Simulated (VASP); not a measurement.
# MoC4 (Pm-3m) in VASP: further runs

The runs below take MoC4 through single point, relaxation of cell and atoms, with PBE.

All numbers are computed with VASP 6.6.1; they aren't measurements. Logs are shortened: lines on timing, memory, paths and dates and some standing lists are left out, and cuts for length are marked.

### Step 1. The cell of the first run

Symmetry: Pm-3m, No. 221, cubic system. The conventional cell has a = 4.068 Å, b = 4.068 Å, c = 4.068 Å, α = 90.00°, β = 90.00°, γ = 90.00°. Within 2.7 Å of Mo (site symmetry m-3m) lie 6 C at 2.03 Å. C (site symmetry 4/mmm) has 2 Mo at 2.03 Å within 2.7 Å. C (site symmetry 4/mmm) has 2 Mo at 2.03 Å within 2.7 Å. Within 3.8 Å of C (site symmetry m-3m) lie 12 C at 2.88 Å and 8 Mo at 3.52 Å.

### Step 2. Single point, PBE

Input file INCAR:

```
SYSTEM = MoC4
PREC     = Accurate       ! precision mode
ENCUT    = 600            ! plane-wave cutoff, eV
EDIFF    = 1E-6           ! SCF threshold, eV
ISMEAR   = 0              ! smearing method
SIGMA    = 0.2            ! smearing width, eV
LREAL    = .False.        ! projectors in reciprocal space
LASPH    = .True.         ! aspherical terms in the spheres
NELM     = 120            ! most SCF steps
ALGO     = Normal         ! electronic algorithm
ISIF     = 2              ! what is computed and relaxed
LWAVE    = .False.        ! write WAVECAR
LCHARG   = .False.        ! write CHGCAR
GGA      = PE             ! functional
NBANDS   = 41             ! bands
GGA_COMPAT= .False.
```

Input file KPOINTS:

```
Automatic mesh
0
Gamma
  6 6 4
  0 0 0
```

Input file POSCAR:

```
MoC4
1.0
    0.0000000000      4.0679798360      0.0000000000
    0.0000000000      0.0000000000      4.0679798360
    8.1359596720      0.0000000000      0.0000000000
Mo C
2 8
Direct
    0.0000000000      0.0000000000      0.0000000000
    0.0000000000      0.0000000000      0.5000000000
    0.0000000000      0.0000000000      0.2500000000
    0.0000000000      0.0000000000      0.7500000000
    0.5000000000      0.0000000000      0.0000000000
    0.5000000000      0.0000000000      0.5000000000
    0.0000000000      0.5000000000      0.0000000000
    0.0000000000      0.5000000000      0.5000000000
    0.5000000000      0.5000000000      0.2500000000
    0.5000000000      0.5000000000      0.7500000000
```

Potentials or basis: VASP PAW PBE potentials, release 64 (Mo_sv, C).

Started as:

```sh
$ cat potpaw_PBE.64/Mo_sv/POTCAR potpaw_PBE.64/C/POTCAR > POTCAR
$ mpirun -np 1 vasp_std > vasp.out
```

OUTCAR:

```text
SYSTEM = MoC4
   PREC = Accurate
   ENCUT = 600
   EDIFF = 1E-6
   ISMEAR = 0
   LREAL = .False.
   LASPH = .True.
   NELM = 120
   ISIF = 2
   GGA = PE

 ion  position               nearest neighbor table
   1  0.000  0.000  0.000-   3 2.03   4 2.03   5 2.03   7 2.03   7 2.03   5 2.03
   2  0.000  0.000  0.500-   3 2.03   4 2.03   6 2.03   8 2.03   8 2.03   6 2.03
   3  0.000  0.000  0.250-   1 2.03   2 2.03
   4  0.000  0.000  0.750-   1 2.03   2 2.03
   5  0.500  0.000  0.000-   1 2.03   1 2.03
   6  0.500  0.000  0.500-   2 2.03   2 2.03
   7  0.000  0.500  0.000-   1 2.03   1 2.03
   8  0.000  0.500  0.500-   2 2.03   2 2.03
   9  0.500  0.500  0.250-
  10  0.500  0.500  0.750-

  LATTYP: Found a simple tetragonal cell.
 ALAT       =     4.0679798360
 C/A-ratio  =     2.0000000000

  Lattice vectors:

 A1 = (   0.0000000000,   4.0679798360,   0.0000000000)
 A2 = (   0.0000000000,   0.0000000000,   4.0679798360)
 A3 = (   8.1359596720,   0.0000000000,   0.0000000000)

Analysis of symmetry for initial positions (statically):
=====================================================================
 Subroutine PRICEL returns following result:

  LATTYP: Found a simple cubic cell.
 ALAT       =     4.0679798360

  Lattice vectors:

 A1 = (   0.0000000000,   4.0679798360,   0.0000000000)
 A2 = (   0.0000000000,   0.0000000000,   4.0679798360)
 A3 = (   4.0679798360,   0.0000000000,   0.0000000000)

   2 primitive cells build up your supercell.

 Routine SETGRP: Setting up the symmetry group for a
 simple tetragonal supercell.

 Subroutine GETGRP returns: Found 16 space group operations
 (whereof 16 operations were pure point group operations)
 out of a pool of 16 trial point group operations.

The static configuration has the point symmetry D_4h.

Analysis of symmetry for dynamics (positions and initial velocities):
=====================================================================
 Subroutine PRICEL returns following result:

  LATTYP: Found a simple cubic cell.
 ALAT       =     4.0679798360

  Lattice vectors:

 A1 = (   0.0000000000,   4.0679798360,   0.0000000000)
 A2 = (   0.0000000000,   0.0000000000,   4.0679798360)
 A3 = (   4.0679798360,   0.0000000000,   0.0000000000)

   2 primitive cells build up your supercell.

 Routine SETGRP: Setting up the symmetry group for a
 simple tetragonal supercell.

 Subroutine GETGRP returns: Found 16 space group operations
 (whereof 16 operations were pure point group operations)
 out of a pool of 16 trial point group operations.

The dynamic configuration has the point symmetry D_4h.

 Subroutine INISYM returns: Found 16 space group operations
 (whereof 16 operations are pure point group operations),
 and found     2 'primitive' translations

----------------------------------------------------------------------------------------

                                     Primitive cell

  volume of cell :      67.3188

  direct lattice vectors                    reciprocal lattice vectors
     0.000000000  4.067979836  0.000000000     0.000000000  0.245822261  0.000000000
     0.000000000  0.000000000  4.067979836     0.000000000  0.000000000  0.245822261
     4.067979836  0.000000000  0.000000000     0.245822261  0.000000000  0.000000000

  length of vectors
     4.067979836  4.067979836  4.067979836     0.245822261  0.245822261  0.245822261

  position of ions in fractional coordinates (direct lattice)
     0.000000000  0.000000000  0.000000000
     0.000000000  0.000000000  0.500000000
     0.500000000  0.000000000  0.000000000
     0.000000000  0.500000000  0.000000000
     0.500000000  0.500000000  0.500000000

  ion indices of the primitive-cell ions
   primitive index   ion index
                 1           1
                 2           3
                 3           5
                 4           7
                 5           9

----------------------------------------------------------------------------------------

 KPOINTS: Automatic mesh

Automatic generation of k-mesh.
 Grid dimensions read from file:
 generate k-points for:    6    6    4

 Generating k-lattice:

  Cartesian coordinates                     Fractional coordinates (reciprocal lattice)
     0.000000000  0.040970377  0.000000000     0.166666667  0.000000000  0.000000000
     0.000000000  0.000000000  0.040970377     0.000000000  0.166666667  0.000000000
     0.030727783  0.000000000  0.000000000     0.000000000  0.000000000  0.250000000

  Length of vectors
     0.040970377  0.040970377  0.030727783

  Shift w.r.t. Gamma in fractional coordinates (k-lattice)
     0.000000000  0.000000000  0.000000000

 Subroutine IBZKPT returns following result:
 ===========================================

 Found     30 irreducible k-points:

 Following reciprocal coordinates:
            Coordinates               Weight
  0.000000  0.000000  0.000000      1.000000
  0.166667  0.000000  0.000000      4.000000
  0.333333  0.000000  0.000000      4.000000
  0.500000  0.000000  0.000000      2.000000
  0.166667  0.166667  0.000000      4.000000
  0.333333  0.166667  0.000000      8.000000
[... 16 lines left out ...]
  0.333333  0.000000  0.500000      4.000000
  0.500000  0.000000  0.500000      2.000000
 [... further k-points ...]
   k-points           NKPTS =     30   k-points in BZ     NKDIM =     30   number of bands    NBANDS=     41
   number of dos      NEDOS =    301   number of ions     NIONS =     10
   total plane-waves  NPLWV =  71680
   dimension x,y,z NGX =    32 NGY =   32 NGZ =   70
   dimension x,y,z NGXF=    64 NGYF=   64 NGZF=  140
   ions per type =               2   8
   NGX,Y,Z   is equivalent  to a cutoff of  13.08, 13.08, 14.30 a.u.
   NGXF,Y,Z  is equivalent  to a cutoff of  26.15, 26.15, 28.61 a.u.
 SYSTEM =  MoC4
   PREC   = accura    normal or accurate (medium, high low for compatibility)
   ISTART =      0    job   : 0-new  1-cont  2-samecut
   ICHARG =      2    charge: 1-file 2-atom 10-const
   ISPIN  =      1    spin polarized calculation?
   LNONCOLLINEAR =      F non collinear calculations
   LSORBIT =      F    spin-orbit coupling
   LASPH  =      T    aspherical Exc in radial PAW
   ENCUT  =  600.0 eV  44.10 Ry    6.64 a.u.   8.12  8.12 16.25*2*pi/ulx,y,z
   NELM   =    120;   NELMIN=  2; NELMDL= -5     # of ELM steps
   EDIFF  = 0.1E-05   stopping-criterion for ELM
   LREAL  =      F    real-space projection
   EDIFFG = 0.1E-04   stopping-criterion for IOM
   NSW    =      0    number of steps for IOM
   IBRION =     -1    ionic relax: 0-MD 1-quasi-New 2-CG
   NFREE  =      0    steps in history (QN), initial steepest desc. (CG)
   ISIF   =      2    stress and relaxation
   ISYM   =      2    0-nonsym 1-usesym 2-fastsym
   POTIM  = 0.5000    time-step for ionic-motion
   TEBEG  =    0.0;   TEEND  =   0.0 temperature during run
   PSTRESS=    0.0 pullay stress
   NELECT =      60.0000    total number of electrons
   NUPDOWN=      -1.0000    fix difference up-down
   EMIN   =  10.00;   EMAX   =-10.00  energy-range for DOS
   EFERMI =   0.00;   METHOD = LEGACY
   ISMEAR =     0;   SIGMA  =   0.20  broadening in eV -4-tet -1-fermi 0-gaus
   EFERMI_NEDOS =   21; number of points for ismear=-14 and -15
   IALGO  =     38    algorithm
   IMIX   =      4    mixing-type and parameters
     AMIX     =   0.40;   BMIX     =  1.00
     AMIX_MAG =   1.60;   BMIX_MAG =  1.00
  volume/ion in A,a.u.               =      13.46        90.86
  Fermi-wavevector in a.u.,A,eV,Ry     =   1.250460  2.363027 21.274751  1.563650
  Thomas-Fermi vector in A             =   2.384453
   LORBIT       =      0    0 simple, 1 ext, 2 COOP (PROOUT), +10 PAW based schemes
   GGA     = PE    functional components
   LHFCALC =     F    Hartree Fock is set to
   AEXX    =    0.0000 exact exchange contribution
   IVDW    =     0    specifies the selected vdW correction
   LEPSILON=     F    determine dielectric tensor
   LRPA    =     F    only Hartree local field effects (RPA)
 non-spin polarized calculation
 Gauss-broadening in eV      SIGMA  =   0.20
  energy-cutoff  :      600.00
  volume of cell :      134.64
 maximum number of plane-waves:      4541
   NGX = 17   NGY = 17   NGZ = 33

 number of electron      60.0000002 magnetization

 Free energy of the ion-electron system (eV)
  ---------------------------------------------------
  ext. energy  EPLUGINS =         0.00000000
  ---------------------------------------------------
  free energy    TOTEN  =       -62.68232578 eV

  energy without entropy =      -62.49483804  energy(sigma->0) =      -62.58858191

 E-fermi :   3.8713     XC(G=0): -10.4885

 val. band max:        3.8700121918   @ k =   0.0000   0.0000   0.5000
 cond. band min:       3.8716965348   @ k =   0.3333   0.3333   0.5000
 fundamental gap:      0.0016843430
 Fermi energy:         3.8712806554

 k-point     1 :       0.0000    0.0000    0.0000
  band No.  band energies     occupation
      1     -56.8197      2.00000
      2     -56.8196      2.00000
      3     -31.0437      2.00000
      4     -31.0281      2.00000
      5     -31.0281      2.00000
      6     -31.0272      2.00000
[... 33 lines left out ...]
     40       5.3429      0.00000
     41       5.3429      0.00000

 k-point     2 :       0.1667    0.0000    0.0000
  band No.  band energies     occupation
      1     -56.8197      2.00000
      2     -56.8196      2.00000
      3     -31.0431      2.00000
      4     -31.0321      2.00000
      5     -31.0298      2.00000
      6     -31.0275      2.00000
[... 957 lines left out ...]
     40       6.1660      0.00000
     41       6.8575      0.00000

 k-point    24 :       0.5000    0.0000    0.5000
  band No.  band energies     occupation
      1     -56.8195      2.00000
      2     -56.8195      2.00000
      3     -31.0433      2.00000
      4     -31.0433      2.00000
      5     -31.0330      2.00000
      6     -31.0330      2.00000
[... 33 lines left out ...]
     40       5.8655      0.00000
     41       6.8122      0.00000

 [... further k-points ...]

------------------------ aborting loop because EDIFF is reached ----------------------------------------

  FORCE on cell =-STRESS in cart. coord.  units (eV):
  Direction    XX          YY          ZZ          XY          YZ          ZX
  --------------------------------------------------------------------------------------
  -------------------------------------------------------------------------------------
  Total       -0.3947705     -0.1691189     -0.1691189      0.0000000      0.0000000      0.0000000
  in kB       -4.6977389     -2.0125020     -2.0125020      0.0000000      0.0000000      0.0000000
  external PRESSURE =      -2.9075810 kB  Pullay stress =       0.0000000 kB

 VOLUME and BASIS-vectors are now :
 -----------------------------------------------------------------------------
  energy-cutoff  :      600.00
  volume of cell :      134.64
      direct lattice vectors                 reciprocal lattice vectors
     0.000000000  4.067979836  0.000000000     0.000000000  0.245822261  0.000000000
     0.000000000  0.000000000  4.067979836     0.000000000  0.000000000  0.245822261
     8.135959672  0.000000000  0.000000000     0.122911130  0.000000000  0.000000000

 POSITION                                       TOTAL-FORCE (eV/Angst)
 -----------------------------------------------------------------------------------
      0.00000      0.00000      0.00000         0.000000     -0.000000     -0.000000
      4.06798      0.00000      0.00000         0.000000     -0.000000     -0.000000
      2.03399      0.00000      0.00000         0.000000     -0.000000     -0.000000
      6.10197      0.00000      0.00000         0.000000     -0.000000     -0.000000
      0.00000      2.03399      0.00000         0.000000     -0.000000     -0.000000
      4.06798      2.03399      0.00000         0.000000     -0.000000     -0.000000
      0.00000      0.00000      2.03399         0.000000     -0.000000     -0.000000
      4.06798      0.00000      2.03399         0.000000     -0.000000     -0.000000
      2.03399      2.03399      2.03399        -0.000000      0.000000      0.000000
      6.10197      2.03399      2.03399         0.000000     -0.000000      0.000000
 -----------------------------------------------------------------------------------
    total drift:                                0.000000     -0.000000      0.000000

  FREE ENERGIE OF THE ION-ELECTRON SYSTEM (eV)
  ---------------------------------------------------
  free  energy   TOTEN  =       -62.6823257772 eV

  energy  without entropy=      -62.4948380437  energy(sigma->0) =      -62.58858191
```

Run time: 4.1 min. Hardware: 1 thread of Intel Xeon 8481C, shared host; peak memory 0.35 GiB.

What came out:

* Free energy: -62.6823 eV
* Pressure: -0.3 GPa
* Band gap on the k mesh: zero (bands 30 and 31 overlap by 0.49 eV)

Levels at points of the mesh, in eV from the Fermi level:
| k point | band 26 | band 27 | band 28 | band 29 | band 30 | band 31 | band 32 | band 33 | band 34 | band 35 |
| --- | --- | --- | --- | --- | --- | --- | --- | --- | --- | --- |
| (0.00, 0.00, 0.00) | -0.03 | -0.03 | -0.01 | 0.03 | 0.20 | 0.25 | 0.68 | 0.68 | 0.74 | 0.74 |
| (0.50, 0.00, 0.00) | -1.58 | -1.15 | -1.15 | -0.12 | 0.00 | 0.03 | 0.08 | 0.19 | 0.25 | 0.68 |
| (0.50, 0.50, 0.00) | -2.54 | -2.54 | -1.59 | -1.59 | -0.11 | 0.08 | 0.84 | 0.84 | 0.84 | 2.18 |
| (0.00, 0.00, 0.50) | -0.98 | -0.47 | -0.47 | 0.00 | 0.00 | 0.34 | 0.34 | 0.75 | 0.75 | 0.75 |
| (0.50, 0.00, 0.50) | -2.01 | -0.98 | -0.98 | -0.72 | -0.72 | 0.06 | 0.06 | 0.31 | 0.31 | 1.21 |
| (0.50, 0.50, 0.50) | -4.21 | -2.29 | -2.29 | 0.27 | 0.27 | 0.27 | 0.27 | 0.44 | 0.44 | 2.06 |

(Part 1 of 2 ends here.)

The gap in the log of VASP goes by the Fermi energy; the results here count the filled bands.